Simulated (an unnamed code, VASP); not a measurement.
## TePb: VASP beside the unnamed code

File INCAR:

```
SYSTEM = TePb
PREC = Accurate
ENCUT = 520
EDIFF = 1E-7
ISMEAR = 0
SIGMA = 0.01
LREAL = .FALSE.
LASPH = .TRUE.
NELM = 100
ALGO = Normal
ISIF = 2
LWAVE = .FALSE.
LCHARG = .TRUE.
GGA = PE
LELF = .TRUE.
LVHAR = .TRUE.
NBANDS = 28
```

The input KPOINTS:

```
regular mesh
0
G
  6 6 4
  0 0 0
```

POSCAR

```
TePb
1.0
    5.4741686871      0.0000000000      0.0000000000
   -2.7370843436      4.7407691477      0.0000000000
    0.0000000000      0.0000000000      6.5536463966
Pb Te
2 2
Direct
    0.3333333333      0.6666666667     -0.0620514360
    0.6666666667      0.3333333333      0.4379485640
    0.3333333333      0.6666666667      0.4370514360
    0.6666666667      0.3333333333      0.9370514360
```

Input for the unnamed code:

```yaml
crystal:
  lattice:
    - [5.4741686871, 0.0, 0.0]
    - [-2.7370843436, 4.7407691477, 0.0]
    - [0.0, 0.0, 6.5536463966]
  atoms:
    - { symbol: Pb, position: [0.3333333333, 0.6666666667, -0.062051436] }
    - { symbol: Pb, position: [0.6666666667, 0.3333333333, 0.437948564] }
    - { symbol: Te, position: [0.3333333333, 0.6666666667, 0.437051436] }
    - { symbol: Te, position: [0.6666666667, 0.3333333333, 0.937051436] }
kpoints:
  mp_grid: { grid: [6, 6, 4] }
hamiltonian:
  xc: pbe
scf:
  occupations: { method: fixed }
  n_extra_bands: 5
output:
  forces: true
  stress: true
  eigenvalues: true
```

Alike in both runs: task single point; functional PBE; k mesh 6 × 6 × 4; no spin polarisation.

|  | VASP | unnamed code |
| --- | --- | --- |
| version | VASP 6.6.1 | unnamed code |
| potentials or method | VASP PAW PBE potentials, release 64 (Pb_d, Te) | plane waves, PAW |
| plane-wave cutoff (eV) | 520 | 420 |
| occupations | gaussian, width 0.01 eV | fixed |
| valence electrons in the cell | 40 | 60 |

The unnamed code gave:

| Quantity | Value |
| --- | --- |
| gap on the k mesh at the Fermi level (eV) | 1.11 |
| pressure (GPa) | 1.0 |

Question: What did VASP give for the same quantities?

Answer: gap on the k mesh at the Fermi level (eV): 1.11; pressure (GPa): 0.9.

VASP's potentials hold 40 valence electrons a cell and the unnamed code's 60, so a difference there can come from the potentials and not from the codes.

Spin-orbit coupling is off throughout.

How long it took:

- unnamed code: 4.9 s of wall time on 2 threads of an Arm Neoverse V1, started by `dft run input.yaml --threads 2 --pin off --max-ram 2764MiB --backend cpu --events-out ev --progress --plain --runs-dir out`.

Each run was timed once on a shared host, so it is rough. A time includes anything else that the run computed. The unnamed code was a development build.
